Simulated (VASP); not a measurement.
# CdS (I-4m2) in VASP: G0W0 quasiparticle levels with PBE

Aim: the G0W0 quasiparticle levels of CdS with PBE.

Everything below comes from runs of VASP 6.6.1. Logs are shortened: lines on timing, memory, paths and dates and some standing lists are left out, and cuts for length are marked.

## Step 1: The cell of the first run

The structure is tetragonal, space group I-4m2 (No. 119). The conventional cell has a = 4.032 Å, b = 4.032 Å, c = 6.128 Å, α = 90.00°, β = 90.00°, γ = 90.00°. Within 3.3 Å of Cd (site symmetry -4m2) lie 4 S at 2.53 Å. Within 3.3 Å of S (site symmetry -4m2) lie 4 Cd at 2.53 Å.

## Step 2: G0W0 quasiparticle levels, PBE

POSCAR

```
CdS
1.0
    0.0000000000      2.8510383978      3.0637898083
    2.8510383978      0.0000000000      3.0637898083
    2.8510383978      2.8510383978      0.0000000000
Cd S
1 1
Direct
    0.0000000000      0.0000000000      0.0000000000
    0.2500000000      0.2500000000      0.2500000000
```

INCAR.step1

```
PREC     = Accurate       # precision mode
ENCUT    = 500            # plane-wave cutoff, eV
EDIFF    = 1E-8           # SCF threshold, eV
ISMEAR   = 0              # smearing method
SIGMA    = 0.01           # smearing width, eV
LREAL    = F              # projectors in reciprocal space
LASPH    = T              # aspherical terms in the spheres
NELM     = 100            # most SCF steps
ALGO     = Normal         # electronic algorithm
LWAVE    = T              # write WAVECAR
LCHARG   = F              # write CHGCAR
GGA      = PE             # functional
```

INCAR.step2

```
PREC     = Accurate       # precision mode
ENCUT    = 500            # plane-wave cutoff, eV
EDIFF    = 1E-8           # SCF threshold, eV
ISMEAR   = 0              # smearing method
SIGMA    = 0.01           # smearing width, eV
LREAL    = F              # projectors in reciprocal space
LASPH    = T              # aspherical terms in the spheres
NELM     = 1              # most SCF steps
ALGO     = Exact          # electronic algorithm
LWAVE    = T              # write WAVECAR
LCHARG   = F              # write CHGCAR
GGA      = PE             # functional
NBANDS   = 216            # bands
LOPTICS  = T              # frequency-dependent dielectric function
ISTART   = 1
```

INCAR.step3

```
PREC     = Accurate       # precision mode
ENCUT    = 500            # plane-wave cutoff, eV
EDIFF    = 1E-8           # SCF threshold, eV
ISMEAR   = 0              # smearing method
SIGMA    = 0.01           # smearing width, eV
LREAL    = F              # projectors in reciprocal space
LASPH    = T              # aspherical terms in the spheres
ALGO     = EVGW0          # electronic algorithm
LWAVE    = F              # write WAVECAR
LCHARG   = F              # write CHGCAR
GGA      = PE             # functional
NELMGW   = 1            
NBANDS   = 216            # bands
ENCUTGW  = 150.0          # cutoff of the response function
NOMEGA   = 96             # frequency points
PRECFOCK = Fast         
ISTART   = 1            
NBANDSGW = 17           
OMEGAMAX = 30
```

KPOINTS

```
regular mesh
0
Gamma
  4 4 4
```

Potentials or basis: VASP PAW PBE potentials, release 64 (Cd_GW, S_GW).

On the command line:

```
> cat potpaw_PBE.64/Cd_GW/POTCAR potpaw_PBE.64/S_GW/POTCAR > POTCAR
> cp INCAR.step1 INCAR
> mpirun -np 1 vasp_std > vasp.out
> cp INCAR.step2 INCAR
> mpirun -np 1 vasp_std > vasp.out
> cp INCAR.step3 INCAR
> mpirun -np 1 vasp_std > vasp.out
```

OUTCAR:

```text
PREC = Accurate
   ENCUT = 500
   EDIFF = 1E-8
   ISMEAR = 0
   LREAL = F
   LASPH = T
   GGA = PE
   NELMGW = 1
   ENCUTGW = 150.0
   PRECFOCK = Fast
   ISTART = 1

 ion  position               nearest neighbor table
   1  0.000  0.000  0.000-   2 2.53   2 2.53   2 2.53   2 2.53
   2  0.250  0.250  0.250-   1 2.53   1 2.53   1 2.53   1 2.53

  LATTYP: Found a body centered tetragonal cell.
 ALAT       =     4.0319771690
 C/A-ratio  =     1.5197456136

  Lattice vectors:

 A1 = (  -2.8510383978,   0.0000000000,   3.0637898083)
 A2 = (   2.8510383978,   0.0000000000,   3.0637898083)
 A3 = (   0.0000000000,   2.8510383978,  -3.0637898083)

Analysis of symmetry for initial positions (statically):
=====================================================================
 Subroutine PRICEL returns:
 Original cell was already a primitive cell.

 Routine SETGRP: Setting up the symmetry group for a
 body centered tetragonal supercell.

 Subroutine GETGRP returns: Found  8 space group operations
 (whereof  8 operations were pure point group operations)
 out of a pool of 16 trial point group operations.

The static configuration has the point symmetry D_2d.

Analysis of symmetry for dynamics (positions and initial velocities):
=====================================================================
 Subroutine PRICEL returns:
 Original cell was already a primitive cell.

 Routine SETGRP: Setting up the symmetry group for a
 body centered tetragonal supercell.

 Subroutine GETGRP returns: Found  8 space group operations
 (whereof  8 operations were pure point group operations)
 out of a pool of 16 trial point group operations.

The dynamic configuration has the point symmetry D_2d.

 Subroutine INISYM returns: Found  8 space group operations
 (whereof  8 operations are pure point group operations),
 and found     1 'primitive' translations

----------------------------------------------------------------------------------------

                                     Primitive cell

  volume of cell :      49.8075

  direct lattice vectors                    reciprocal lattice vectors
     0.000000000  2.851038398  3.063789808    -0.175374699  0.175374699  0.163196574
     2.851038398  0.000000000  3.063789808     0.175374699 -0.175374699  0.163196574
     2.851038398  2.851038398  0.000000000     0.175374699  0.175374699 -0.163196574

  length of vectors
     4.185119823  4.185119823  4.031977169     0.296893401  0.296893401  0.296893401

  position of ions in fractional coordinates (direct lattice)
     0.000000000  0.000000000  0.000000000
     0.250000000  0.250000000  0.250000000

  ion indices of the primitive-cell ions
   primitive index   ion index
                 1           1
                 2           2

----------------------------------------------------------------------------------------

 KPOINTS: regular mesh

Automatic generation of k-mesh.
 Grid dimensions read from file:
 generate k-points for:    4    4    4

 Generating k-lattice:

  Cartesian coordinates                     Fractional coordinates (reciprocal lattice)
    -0.043843675  0.043843675  0.040799143     0.250000000  0.000000000  0.000000000
     0.043843675 -0.043843675  0.040799143     0.000000000  0.250000000  0.000000000
     0.043843675  0.043843675 -0.040799143     0.000000000  0.000000000  0.250000000

  Length of vectors
     0.074223350  0.074223350  0.074223350

  Shift w.r.t. Gamma in fractional coordinates (k-lattice)
     0.000000000  0.000000000  0.000000000

 Subroutine IBZKPT returns following result:
 ===========================================

 Found     13 irreducible k-points:

 Following reciprocal coordinates:
            Coordinates               Weight
  0.000000  0.000000  0.000000      1.000000
  0.250000  0.000000  0.000000      8.000000
  0.500000  0.000000  0.000000      4.000000
  0.250000  0.250000  0.000000      2.000000
  0.500000  0.250000  0.000000      8.000000
 -0.250000  0.250000  0.000000      4.000000
  0.500000  0.500000  0.000000      1.000000
  0.250000  0.000000  0.250000      4.000000
  0.500000  0.000000  0.250000     16.000000
 -0.250000 -0.000000  0.250000      8.000000
 -0.250000  0.500000  0.250000      4.000000
  0.500000  0.000000  0.500000      2.000000
 -0.250000  0.250000  0.500000      2.000000
   k-points           NKPTS =     13   k-points in BZ     NKDIM =     64   number of bands    NBANDS=    216
   number of dos      NEDOS =    301   number of ions     NIONS =      2
   total plane-waves  NPLWV =  30720
   dimension x,y,z NGX =    32 NGY =   32 NGZ =   30
   dimension x,y,z NGXF=    64 NGYF=   64 NGZF=   60
   ions per type =               1   1
   NGX,Y,Z   is equivalent  to a cutoff of  12.71, 12.71, 12.37 a.u.
   NGXF,Y,Z  is equivalent  to a cutoff of  25.42, 25.42, 24.74 a.u.
 SYSTEM =  unknown system
   PREC   = accura    normal or accurate (medium, high low for compatibility)
   ISTART =      1    job   : 0-new  1-cont  2-samecut
   ICHARG =      0    charge: 1-file 2-atom 10-const
   ISPIN  =      1    spin polarized calculation?
   LNONCOLLINEAR =      F non collinear calculations
   LSORBIT =      F    spin-orbit coupling
   LASPH  =      T    aspherical Exc in radial PAW
   ENCUT  =  500.0 eV  36.75 Ry    6.06 a.u.   7.63  7.63  7.35*2*pi/ulx,y,z
   NELM   =     60;   NELMIN=  2; NELMDL=  0     # of ELM steps
   EDIFF  = 0.1E-07   stopping-criterion for ELM
   LREAL  =      F    real-space projection
   EDIFFG = 0.1E-06   stopping-criterion for IOM
   NSW    =      0    number of steps for IOM
   IBRION =     -1    ionic relax: 0-MD 1-quasi-New 2-CG
   NFREE  =      0    steps in history (QN), initial steepest desc. (CG)
   ISIF   =      0    stress and relaxation
   ISYM   =      3    0-nonsym 1-usesym 2-fastsym
   POTIM  = 0.5000    time-step for ionic-motion
   TEBEG  =    0.0;   TEEND  =   0.0 temperature during run
   PSTRESS=    0.0 pullay stress
   NELECT =      18.0000    total number of electrons
   NUPDOWN=      -1.0000    fix difference up-down
   EMIN   =  10.00;   EMAX   =-10.00  energy-range for DOS
   EFERMI =   0.00;   METHOD = LEGACY
   ISMEAR =     0;   SIGMA  =   0.01  broadening in eV -4-tet -1-fermi 0-gaus
   EFERMI_NEDOS =   21; number of points for ismear=-14 and -15
   IALGO  =     38    algorithm
   IMIX   =      4    mixing-type and parameters
     AMIX     =   0.40;   BMIX     =  1.00
     AMIX_MAG =   1.60;   BMIX_MAG =  1.00
  volume/ion in A,a.u.               =      24.90       168.06
  Fermi-wavevector in a.u.,A,eV,Ry     =   1.166095  2.203600 18.500900  1.359778
  Thomas-Fermi vector in A             =   2.302613
   LORBIT       =      0    0 simple, 1 ext, 2 COOP (PROOUT), +10 PAW based schemes
   GGA     = PE    functional components
   LHFCALC =     T    Hartree Fock is set to
   PRECFOCK=fast      Normal, Fast or Accurate (Low or Medium for compatibility)
   ENCUT4O =  -1.0   cutoff for four orbital integrals eV
   NKREDX  =     1    reduce k-point grid by
   NKREDY  =     1    reduce k-point grid by
   NKREDZ  =     1    reduce k-point grid by
   AEXX    =    1.0000 exact exchange contribution
   HFSCREEN=    0.0000 screening length (either q_TF or 0.3 A-1)
   HFSCREENC=   0.0000 screening length for correlation (either q_TF or 0.3 A-1)
   ENCUTFOCK=  -1.0 apply spherical cutoff to Coloumb kernel
   IVDW    =     0    specifies the selected vdW correction
   LEPSILON=     F    determine dielectric tensor
   LRPA    =     F    only Hartree local field effects (RPA)
   LRPAFORCE           =     F    calculate RPA forces
   ENCUTGW             = 150.0    cutoff for response function in eV
   ENCUTGWSOFT         = 120.0    soft cutoff for Coulomb kernel in GW response function in eV
   ENCUTLF             =  -1.0    cutoff for local field effects
   NELMGW              =     1    number of iterations in solving QP/BSE equation
   NELMHF              =     1    number of iterations in the inner HF iteration
   NKREDLFX            =     1    NKREDLFY  =   1   NKREDLFZ  =   1
 non-spin polarized calculation
 Gauss-broadening in eV      SIGMA  =   0.01
  energy-cutoff  :      500.00
  volume of cell :       49.81
 maximum number of plane-waves:      1307
 NGX is ok and might be reduce to    32
   NGX = 15   NGY = 15   NGZ = 15
 maximum number of plane-waves:       216
 NGX is ok and might be reduce to    18

 QP shifts <psi_nk| G(iteration)W_0 |psi_nk>: iteration 1
 for sc-GW calculations column KS-energies equals QP-energies in previous step
 and V_xc(KS)=  KS-energies - (<T + V_ion + V_H > + <T+V_H+V_ion>^1  + <V_x>^1)

 k-point   1 :       0.0000    0.0000    0.0000
  band No.  KS-energies  QP-energies   sigma(KS)   V_xc(KS)     V^pw_x(r,r')   Z            occupation Imag(sigma)

      1      -9.6974     -10.1595     -13.7468     -12.9952     -20.9081       0.6149       2.0000       1.1090
      2      -5.1253      -6.9821     -17.8014     -15.1394     -22.8740       0.6975       2.0000       0.2068
      3      -5.0764      -6.9298     -17.8473     -15.1890     -22.9451       0.6972       2.0000       0.2124
      4      -5.0764      -6.9298     -17.8473     -15.1890     -22.9451       0.6972       2.0000       0.2124
      5      -4.6416      -6.6173     -18.2642     -15.4668     -23.2054       0.7063       2.0000       0.1452
      6      -4.6152      -6.6121     -18.3382     -15.5236     -23.2718       0.7095       2.0000       0.1447
[... 9 lines left out ...]
     16      14.4871      14.9237     -10.2599     -10.8481      -4.9146       0.7422       0.0000      -0.3401
     17      15.0285      14.8841      -7.3760      -7.1866      -2.1846       0.7621       0.0000      -0.4433

 k-point   2 :       0.2500    0.0000    0.0000
  band No.  KS-energies  QP-energies   sigma(KS)   V_xc(KS)     V^pw_x(r,r')   Z            occupation Imag(sigma)

      1      -9.4831      -9.9773     -14.0485     -13.2627     -21.1238       0.6289       2.0000       1.0844
      2      -5.0445      -6.9098     -17.8718     -15.2018     -22.9400       0.6986       2.0000       0.2052
      3      -5.0047      -6.8719     -17.9282     -15.2550     -23.0140       0.6984       2.0000       0.2070
      4      -4.8544      -6.6865     -17.6374     -15.0235     -22.6486       0.7009       2.0000       0.2185
      5      -4.6215      -6.6077     -18.2965     -15.4939     -23.2401       0.7087       2.0000       0.1472
      6      -4.6215      -6.6077     -18.2965     -15.4939     -23.2401       0.7087       2.0000       0.1472
[... 9 lines left out ...]
     16      14.0981      13.9923      -7.5669      -7.4280      -2.4152       0.7613       0.0000      -0.3712
     17      17.4923      17.5411      -8.3203      -8.3839      -2.5817       0.7675       0.0000      -0.6451

 k-point   3 :       0.5000    0.0000    0.0000
  band No.  KS-energies  QP-energies   sigma(KS)   V_xc(KS)     V^pw_x(r,r')   Z            occupation Imag(sigma)
[... 190 lines left out ...]
      1      -9.1234      -9.6900     -14.6511     -13.7849     -21.5901       0.6541       2.0000       1.0227
      2      -4.9002      -6.8017     -17.6612     -14.9609     -22.6013       0.7042       2.0000       0.1907
      3      -4.8011      -6.7099     -18.1938     -15.4831     -23.2561       0.7042       2.0000       0.1945
      4      -4.7122      -6.6507     -18.3083     -15.5615     -23.3384       0.7057       2.0000       0.1818
      5      -4.5435      -6.5404     -18.3953     -15.5856     -23.3498       0.7107       2.0000       0.1440
      6      -4.1404      -5.9587     -17.9427     -15.3727     -22.8772       0.7075       2.0000       0.1967
[... 9 lines left out ...]
     16      15.5677      15.8434      -9.7845     -10.1539      -4.2428       0.7464       0.0000      -0.4515
     17      16.2437      16.7366     -10.7529     -11.4136      -4.9067       0.7460       0.0000      -0.5319

 k-point  13 :      -0.2500    0.2500    0.5000
  band No.  KS-energies  QP-energies   sigma(KS)   V_xc(KS)     V^pw_x(r,r')   Z            occupation Imag(sigma)

      1      -9.1244      -9.6863     -14.6454     -13.7835     -21.5907       0.6520       2.0000       1.0220
      2      -4.8881      -6.7974     -18.0846     -15.3704     -23.1468       0.7035       2.0000       0.1952
      3      -4.8502      -6.7633     -17.8983     -15.1827     -22.8807       0.7045       2.0000       0.1877
      4      -4.6571      -6.6334     -18.3492     -15.5592     -23.3339       0.7084       2.0000       0.1629
      5      -4.6315      -6.5849     -18.1839     -15.4164     -23.1363       0.7058       2.0000       0.1582
      6      -3.9794      -5.8128     -18.2483     -15.6633     -23.1939       0.7092       2.0000       0.1892
[... 9 lines left out ...]
     16      16.2111      16.7560     -11.1044     -11.8363      -5.1245       0.7445       0.0000      -0.5758
     17      16.4869      16.9535     -10.2586     -10.8871      -4.2659       0.7423       0.0000      -0.5566
```

It took 23 min on 1 thread of Intel Xeon 8259CL, shared host; peak memory 0.71 GiB.

What came out:

```
Quasiparticle gap                                   : 1.85 eV
Least direct quasiparticle gap                      : 1.85 eV
Band gap of the starting levels on the mesh         : 1.03 eV
Least direct gap of the starting levels on the mesh : 1.03 eV
```

Caveat: the k points lie up to 0.47 Å⁻¹ apart; bands, screening cutoff and mesh are small and nothing is extrapolated, so the quasiparticle values aren't converged; the structure was generated, so it needn't be the stable form of CdS.
